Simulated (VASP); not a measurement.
# Si7N (P3) in VASP: single point with PBE

Aim: the single point of Si7N with PBE.

All numbers are computed with VASP 6.6.1; they aren't measurements. Logs are shortened: lines on timing, memory, paths and dates and some standing lists are left out, and cuts for length are marked.

**1. The cell of the first run**

The typed cell holds 8 atoms: a = 5.058 Å, b = 5.058 Å, c = 5.212 Å, α = 90.00°, β = 90.00°, γ = 120.00°.

The cell was generated, and may not be a known phase.

**2. Single point, PBE**

INCAR reads:

```
  PREC = Accurate
  ENCUT = 600
  EDIFF = 1E-6
  ISMEAR = 0
  SIGMA = 0.2
  LREAL = F
  LASPH = T
  NELM = 120
  ALGO = Normal
  ISIF = 2
  LWAVE = F
  LCHARG = T
  GGA = PE
  LELF = T
  LVHAR = T
  NBANDS = 26
  GGA_COMPAT = F
```

KPOINTS reads:

```
Automatic mesh
0
Gamma
  4 4 3
```

POSCAR reads:

```
Si7N
1.0
    5.0579899707      0.0000000032      0.0000000000
   -2.5289949882      4.3803478051      0.0000000000
    0.0000000000      0.0000000000      5.2121175463
Si N
7 1
Direct
    0.3333333333      0.6666666667      0.7976365325
    0.0000000000      0.0000000000      0.3833253263
   -0.1693934075      0.6614811899      0.8080924684
    0.3385188101      0.1691254026      0.8080924684
    0.8308745974      1.1693934075      0.8080924684
    0.3333333333      0.6666666667      0.3184305772
    0.6666666667      0.3333333333      0.3634462352
    0.0000000000      0.0000000000      0.0352768035
```

Potentials or basis: VASP PAW PBE potentials, release 64 (Si, N).

Run with:

```
$ cat potpaw_PBE.64/Si/POTCAR potpaw_PBE.64/N/POTCAR > POTCAR
$ mpirun -np 1 vasp_std > vasp.out
```

OUTCAR:

```text
PREC = Accurate
   ENCUT = 600
   EDIFF = 1E-6
   ISMEAR = 0
   LREAL = F
   LASPH = T
   NELM = 120
   ISIF = 2
   GGA = PE

 ion  position               nearest neighbor table
   1  0.333  0.667  0.798-   6 2.50   4 2.53   5 2.53   3 2.53   3 2.53   5 2.53   4 2.53   6 2.71

   2  0.000  0.000  0.383-   8 1.81   4 2.66   3 2.66   5 2.66   7 2.92   7 2.92   7 2.92   6 2.94
                             6 2.94   6 2.94
   3  0.831  0.661  0.808-   8 1.90   4 2.49   5 2.49   1 2.53   1 2.53   4 2.57   5 2.57   2 2.66
                             7 2.73
   4  0.339  0.169  0.808-   8 1.90   3 2.49   5 2.49   1 2.53   1 2.53   3 2.57   5 2.57   2 2.66
                             7 2.73
   5  0.831  0.169  0.808-   8 1.90   4 2.49   3 2.49   1 2.53   1 2.53   4 2.57   3 2.57   2 2.66
                             7 2.73
   6  0.333  0.667  0.318-   1 2.50   1 2.71   7 2.93   7 2.93   7 2.93   2 2.94   2 2.94   2 2.94

   7  0.667  0.333  0.363-   5 2.73   4 2.73   3 2.73   2 2.92   2 2.92   2 2.92   6 2.93   6 2.93
                             6 2.93
   8  0.000  0.000  0.035-   2 1.81   4 1.90   3 1.90   5 1.90

  LATTYP: Found a hexagonal cell.
 ALAT       =     5.0579899707
 C/A-ratio  =     1.0304720999

  Lattice vectors:

 A1 = (   5.0579899707,   0.0000000032,   0.0000000000)
 A2 = (  -2.5289949882,   4.3803478051,   0.0000000000)
 A3 = (   0.0000000000,   0.0000000000,   5.2121175463)

Analysis of symmetry for initial positions (statically):
=====================================================================
 Subroutine PRICEL returns:
 Original cell was already a primitive cell.

 Routine SETGRP: Setting up the symmetry group for a
 hexagonal supercell.

 Subroutine GETGRP returns: Found  3 space group operations
 (whereof  3 operations were pure point group operations)
 out of a pool of 24 trial point group operations.

The static configuration has the point symmetry C_3 .

Analysis of symmetry for dynamics (positions and initial velocities):
=====================================================================
 Subroutine PRICEL returns:
 Original cell was already a primitive cell.

 Routine SETGRP: Setting up the symmetry group for a
 hexagonal supercell.

 Subroutine GETGRP returns: Found  3 space group operations
 (whereof  3 operations were pure point group operations)
 out of a pool of 24 trial point group operations.

The dynamic configuration has the point symmetry C_3 .

 Subroutine INISYM returns: Found  3 space group operations
 (whereof  3 operations are pure point group operations),
 and found     1 'primitive' translations

----------------------------------------------------------------------------------------

                                     Primitive cell

  volume of cell :     115.4784

  direct lattice vectors                    reciprocal lattice vectors
     5.057989971  0.000000003  0.000000000     0.197706995  0.114146187  0.000000000
    -2.528994988  4.380347805  0.000000000    -0.000000000  0.228292374  0.000000000
     0.000000000  0.000000000  5.212117546     0.000000000  0.000000000  0.191860600

  length of vectors
     5.057989971  5.057989971  5.212117546     0.228292374  0.228292374  0.191860600

  position of ions in fractional coordinates (direct lattice)
     0.333333333  0.666666667  0.797636533
     0.000000000  0.000000000  0.383325326
     0.830606592  0.661481190  0.808092468
     0.338518810  0.169125403  0.808092468
     0.830874597  0.169393408  0.808092468
     0.333333333  0.666666667  0.318430577
     0.666666667  0.333333333  0.363446235
     0.000000000  0.000000000  0.035276803

  ion indices of the primitive-cell ions
   primitive index   ion index
                 1           1
                 2           2
                 3           3
                 4           4
                 5           5
                 6           6
                 7           7
                 8           8

----------------------------------------------------------------------------------------

 KPOINTS: Automatic mesh

Automatic generation of k-mesh.
 Grid dimensions read from file:
 generate k-points for:    4    4    3

 Generating k-lattice:

  Cartesian coordinates                     Fractional coordinates (reciprocal lattice)
     0.049426749  0.028536547  0.000000000     0.250000000  0.000000000  0.000000000
    -0.000000000  0.057073094  0.000000000     0.000000000  0.250000000  0.000000000
     0.000000000  0.000000000  0.063953533     0.000000000  0.000000000  0.333333333

  Length of vectors
     0.057073094  0.057073094  0.063953533

  Shift w.r.t. Gamma in fractional coordinates (k-lattice)
     0.000000000  0.000000000  0.000000000

 Subroutine IBZKPT returns following result:
 ===========================================

 Found     10 irreducible k-points:

 Following reciprocal coordinates:
            Coordinates               Weight
  0.000000  0.000000  0.000000      1.000000
  0.250000  0.000000  0.000000      6.000000
  0.500000  0.000000  0.000000      3.000000
  0.250000  0.250000  0.000000      6.000000
  0.000000  0.000000  0.333333      2.000000
  0.250000  0.000000  0.333333      6.000000
  0.000000  0.250000  0.333333      6.000000
  0.500000  0.000000  0.333333      6.000000
  0.250000  0.250000  0.333333      6.000000
 -0.250000  0.500000  0.333333      6.000000
   k-points           NKPTS =     10   k-points in BZ     NKDIM =     10   number of bands    NBANDS=     26
   number of dos      NEDOS =    301   number of ions     NIONS =      8
   total plane-waves  NPLWV =  67200
   dimension x,y,z NGX =    40 NGY =   40 NGZ =   42
   dimension x,y,z NGXF=    80 NGYF=   80 NGZF=   84
   ions per type =               7   1
   NGX,Y,Z   is equivalent  to a cutoff of  13.15, 13.15, 13.40 a.u.
   NGXF,Y,Z  is equivalent  to a cutoff of  26.29, 26.29, 26.79 a.u.
 SYSTEM =  unknown system
   PREC   = accura    normal or accurate (medium, high low for compatibility)
   ISTART =      0    job   : 0-new  1-cont  2-samecut
   ICHARG =      2    charge: 1-file 2-atom 10-const
   ISPIN  =      1    spin polarized calculation?
   LNONCOLLINEAR =      F non collinear calculations
   LSORBIT =      F    spin-orbit coupling
   LASPH  =      T    aspherical Exc in radial PAW
   ENCUT  =  600.0 eV  44.10 Ry    6.64 a.u.  10.10 10.10 10.41*2*pi/ulx,y,z
   NELM   =    120;   NELMIN=  2; NELMDL= -5     # of ELM steps
   EDIFF  = 0.1E-05   stopping-criterion for ELM
   LREAL  =      F    real-space projection
   EDIFFG = 0.1E-04   stopping-criterion for IOM
   NSW    =      0    number of steps for IOM
   IBRION =     -1    ionic relax: 0-MD 1-quasi-New 2-CG
   NFREE  =      0    steps in history (QN), initial steepest desc. (CG)
   ISIF   =      2    stress and relaxation
   ISYM   =      2    0-nonsym 1-usesym 2-fastsym
   POTIM  = 0.5000    time-step for ionic-motion
   TEBEG  =    0.0;   TEEND  =   0.0 temperature during run
   PSTRESS=    0.0 pullay stress
   NELECT =      33.0000    total number of electrons
   NUPDOWN=      -1.0000    fix difference up-down
   EMIN   =  10.00;   EMAX   =-10.00  energy-range for DOS
   EFERMI =   0.00;   METHOD = LEGACY
   ISMEAR =     0;   SIGMA  =   0.20  broadening in eV -4-tet -1-fermi 0-gaus
   EFERMI_NEDOS =   21; number of points for ismear=-14 and -15
   IALGO  =     38    algorithm
   IMIX   =      4    mixing-type and parameters
     AMIX     =   0.40;   BMIX     =  1.00
     AMIX_MAG =   1.60;   BMIX_MAG =  1.00
  volume/ion in A,a.u.               =      14.43        97.41
  Fermi-wavevector in a.u.,A,eV,Ry     =   1.078316  2.037721 15.820372  1.162765
  Thomas-Fermi vector in A             =   2.214251
   LORBIT       =      0    0 simple, 1 ext, 2 COOP (PROOUT), +10 PAW based schemes
   GGA     = PE    functional components
   LHFCALC =     F    Hartree Fock is set to
   AEXX    =    0.0000 exact exchange contribution
   IVDW    =     0    specifies the selected vdW correction
   LEPSILON=     F    determine dielectric tensor
   LRPA    =     F    only Hartree local field effects (RPA)
 non-spin polarized calculation
 Gauss-broadening in eV      SIGMA  =   0.20
  energy-cutoff  :      600.00
  volume of cell :      115.48
 maximum number of plane-waves:      3867
   NGX = 21   NGY = 21   NGZ = 21

 number of electron      33.0000001 magnetization

 Free energy of the ion-electron system (eV)
  ---------------------------------------------------
  ext. energy  EPLUGINS =         0.00000000
  ---------------------------------------------------
  free energy    TOTEN  =       -42.42909241 eV

  energy without entropy =      -42.37145058  energy(sigma->0) =      -42.40027150

 E-fermi :   9.0182     XC(G=0): -10.8733

 val. band max:        8.8703519540   @ k =   0.2500   0.2500   0.0000
 cond. band min:       9.1108958170   @ k =  -0.2500   0.5000   0.3333
 fundamental gap:      0.2405438630
 Fermi energy:         9.0182080102

 k-point     1 :       0.0000    0.0000    0.0000
  band No.  band energies     occupation
      1      -8.8892      2.00000
      2      -3.5730      2.00000
      3      -1.2467      2.00000
      4       0.9506      2.00000
      5       0.9506      2.00000
      6       1.3786      2.00000
[... 18 lines left out ...]
     25      14.4252      0.00000
     26      15.9968      0.00000

 k-point     2 :       0.2500    0.0000    0.0000
  band No.  band energies     occupation
      1      -8.8097      2.00000
      2      -3.4566      2.00000
      3      -1.0584      2.00000
      4      -0.5456      2.00000
      5       0.3852      2.00000
      6       0.8671      2.00000
[... 18 lines left out ...]
     25      14.5100      0.00000
     26      14.5517      0.00000

 k-point     3 :       0.5000    0.0000    0.0000
  band No.  band energies     occupation
      1      -8.7264      2.00000
      2      -3.2215      2.00000
      3      -1.7705      2.00000
      4      -0.5849      2.00000
      5       0.0382      2.00000
      6       0.9726      2.00000
[... 18 lines left out ...]
     25      13.0888      0.00000
     26      13.8931      0.00000

 k-point     4 :       0.2500    0.2500    0.0000
  band No.  band energies     occupation
      1      -8.7272      2.00000
      2      -3.1248      2.00000
      3      -1.8317      2.00000
      4      -0.9768      2.00000
      5      -0.0785      2.00000
      6       2.0138      2.00000
[... 18 lines left out ...]
     25      13.7762      0.00000
     26      14.2598      0.00000

 k-point     5 :       0.0000    0.0000    0.3333
  band No.  band energies     occupation
      1      -8.8088      2.00000
      2      -3.9829      2.00000
      3      -1.1258      2.00000
      4       1.0360      2.00000
      5       1.1390      2.00000
      6       1.1390      2.00000
[... 18 lines left out ...]
     25      14.0961      0.00000
     26      15.1902      0.00000

 k-point     6 :       0.2500    0.0000    0.3333
  band No.  band energies     occupation
      1      -8.7398      2.00000
      2      -3.6649      2.00000
      3      -1.5475      2.00000
      4       0.1090      2.00000
      5       0.6109      2.00000
      6       0.6218      2.00000
[... 18 lines left out ...]
     25      13.8628      0.00000
     26      14.7415      0.00000

 k-point     7 :       0.0000    0.2500    0.3333
  band No.  band energies     occupation
      1      -8.7398      2.00000
      2      -3.6638      2.00000
      3      -1.5541      2.00000
      4       0.0624      2.00000
      5       0.6068      2.00000
      6       0.7574      2.00000
[... 18 lines left out ...]
     25      13.5612      0.00000
     26      14.3812      0.00000

 k-point     8 :       0.5000    0.0000    0.3333
  band No.  band energies     occupation
      1      -8.6680      2.00000
      2      -2.9074      2.00000
      3      -2.5265      2.00000
      4      -0.2503      2.00000
      5       0.0109      2.00000
      6       0.2727      2.00000
[... 18 lines left out ...]
     25      12.9486      0.00000
     26      13.7212      0.00000

 k-point     9 :       0.2500    0.2500    0.3333
  band No.  band energies     occupation
      1      -8.6687      2.00000
      2      -3.0349      2.00000
      3      -1.9271      2.00000
      4      -1.4983      2.00000
      5       0.1932      2.00000
      6       1.1261      2.00000
[... 18 lines left out ...]
     25      13.1700      0.00000
     26      13.6313      0.00000

 k-point    10 :      -0.2500    0.5000    0.3333
  band No.  band energies     occupation
      1      -8.6687      2.00000
      2      -3.0349      2.00000
      3      -1.9271      2.00000
      4      -1.4983      2.00000
      5       0.1932      2.00000
      6       1.1262      2.00000
[... 18 lines left out ...]
     25      13.1689      0.00000
     26      13.6313      0.00000

------------------------ aborting loop because EDIFF is reached ----------------------------------------

  FORCE on cell =-STRESS in cart. coord.  units (eV):
  Direction    XX          YY          ZZ          XY          YZ          ZX
  --------------------------------------------------------------------------------------
  -------------------------------------------------------------------------------------
  Total        0.4670539      0.4670539      0.0277087     -0.0000000      0.0000000      0.0000000
  in kB        6.4800275      6.4800275      0.3844374     -0.0000001      0.0000000      0.0000000
  external PRESSURE =       4.4481641 kB  Pullay stress =       0.0000000 kB

 VOLUME and BASIS-vectors are now :
 -----------------------------------------------------------------------------
  energy-cutoff  :      600.00
  volume of cell :      115.48
      direct lattice vectors                 reciprocal lattice vectors
     5.057989971  0.000000003  0.000000000     0.197706995  0.114146187  0.000000000
    -2.528994988  4.380347805  0.000000000    -0.000000000  0.228292374  0.000000000
     0.000000000  0.000000000  5.212117546     0.000000000  0.000000000  0.191860600

 POSITION                                       TOTAL-FORCE (eV/Angst)
 -----------------------------------------------------------------------------------
     -0.00000      2.92023      4.15738         0.000000     -0.000000     -0.009956
      0.00000      0.00000      1.99794         0.000000     -0.000000      0.029699
      2.52832      2.89752      4.21187         0.000328     -0.064242     -0.005884
      1.28451      0.74083      4.21187         0.055471      0.032406     -0.005884
      3.77416      0.74200      4.21187        -0.055800      0.031837     -0.005884
     -0.00000      2.92023      1.65970         0.000000      0.000000      0.002837
      2.52899      1.46012      1.89432         0.000000     -0.000000     -0.011200
      0.00000      0.00000      0.18387         0.000000      0.000000      0.006273
 -----------------------------------------------------------------------------------
    total drift:                               -0.000000     -0.000000     -0.000161

  FREE ENERGIE OF THE ION-ELECTRON SYSTEM (eV)
  ---------------------------------------------------
  free  energy   TOTEN  =       -42.4290924118 eV

  energy  without entropy=      -42.3714505782  energy(sigma->0) =      -42.40027150
```

It took 66 s on 1 thread of Intel Xeon 8481C, shared host; peak memory 0.24 GiB.

What came out:

```yaml
Free_energy: -42.4291 eV
Pressure: 0.4 GPa
Largest_force: 0.065 eV/Å
Band_gap_on_the_k_mesh: zero (an odd number of electrons rules out a gap without spin polarisation)
```

Forces in eV/Å, atoms in the order of the input:
```
Si   0.000  0.000 -0.010
Si   0.000  0.000  0.030
Si   0.000 -0.064 -0.006
Si   0.055  0.032 -0.006
Si  -0.056  0.032 -0.006
Si   0.000  0.000  0.003
Si   0.000  0.000 -0.011
N    0.000  0.000  0.006
```

Levels at points of the mesh, in eV from the Fermi level:
```
           k point  band 13  band 14  band 15  band 16  band 17  band 18  band 19  band 20
(0.00, 0.00, 0.00)    -3.14    -2.13    -1.43    -1.43    -1.20    -1.10    -1.10     1.88
(0.50, 0.00, 0.00)    -3.22    -1.95    -0.97    -0.70    -0.25     0.22     2.00     2.59
```

Caveat: the k points lie up to 0.40 Å⁻¹ apart, too coarse for converged energies and pressures of a metal; an odd number of electrons without spin polarisation forces a metal; a magnetic or distorted state may lie lower.

The gap in the log of VASP goes by the Fermi energy; the results here count the filled bands.